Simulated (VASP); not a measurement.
BeGa3:

```
Be Ga
1.0
     3.87647    0.00000    0.00000
     0.00000    3.87647    0.00000
     0.00000    0.00000    3.83663
Be Ga
1 3
Cartesian
  0.0000 0.0000 0.0000
  0.0000 1.9382 1.9183
  1.9382 0.0000 1.9183
  1.9382 1.9382 0.0000
```

- Program: VASP 6.6.1
- Task: relaxation of cell and atoms
- Functional: PBE
- Potentials or basis: VASP PAW PBE potentials, release 64 (Be, Ga_d)
- Cutoff: 600 eV
- k mesh: 4 × 4 × 4
- Occupations: gaussian, width 0.1 eV
- Spin: no spin polarisation

At the start: pressure 8.1 GPa; volume 14.41 Å³/atom.

Question: How do energy, volume and symmetry change on relaxing?

Answer: Over 14 steps the energy falls by 94.4 meV/atom and the volume is 16.23 Å³/atom (+12.6 %); space group Pm-3m (No. 221, to 0.1 Å) before, P4/mmm (No. 123, to 0.1 Å).

The path:
```
step  energy change (eV)  largest force (eV/Å)  pressure (GPa)  volume (Å³)
   1              0.0000                0.0000            8.12        57.65
   2             -0.1838                0.0000            1.03        63.96
   3             -0.1888                0.0000           -0.67        65.70
   4             -0.1892                0.0000           -0.47        65.41
   5             -0.2323                0.0000           -1.25        65.88
   6             -0.2702                0.0000           -2.79        67.06
   7             -0.2281                0.0000           -2.42        68.40
   8             -0.3097                0.0000           -2.91        67.54
   9             -0.3453                0.0000           -2.81        68.07
  10             -0.3416                0.0000           -2.89        67.84
  11             -0.3734                0.0000           -1.07        65.76
  12             -0.3733                0.0000           -0.80        65.68
  13             -0.3772                0.0000           -0.37        65.12
  14             -0.3774                0.0000           -0.18        64.94
```

Final structure:
```cif
data_structure
_symmetry_space_group_name_H-M 'P 1'
_symmetry_Int_Tables_number 1
_cell_length_a 4.3582
_cell_length_b 4.3582
_cell_length_c 3.4189
_cell_angle_alpha 90.000
_cell_angle_beta 90.000
_cell_angle_gamma 90.000
_cell_volume 64.94
loop_
_atom_site_label
_atom_site_type_symbol
_atom_site_fract_x
_atom_site_fract_y
_atom_site_fract_z
_atom_site_occupancy
Be1 Be 0.00000 0.00000 0.00000 1
Ga1 Ga 0.00000 0.50000 0.50000 1
Ga2 Ga 0.50000 0.00000 0.50000 1
Ga3 Ga 0.50000 0.50000 0.00000 1
```

Caveat: the k points lie up to 0.46 Å⁻¹ apart in the final cell, too coarse for converged energies and pressures of a metal.

Cost: the PBE cell relaxation behind this (4 atoms in its input) took 1.7 min on one MPI rank of Intel Xeon 6975P-C (Granite Rapids). Launch command: `mpirun -np 1 vasp_std > vasp.out`. The host was shared, so the time is rough.
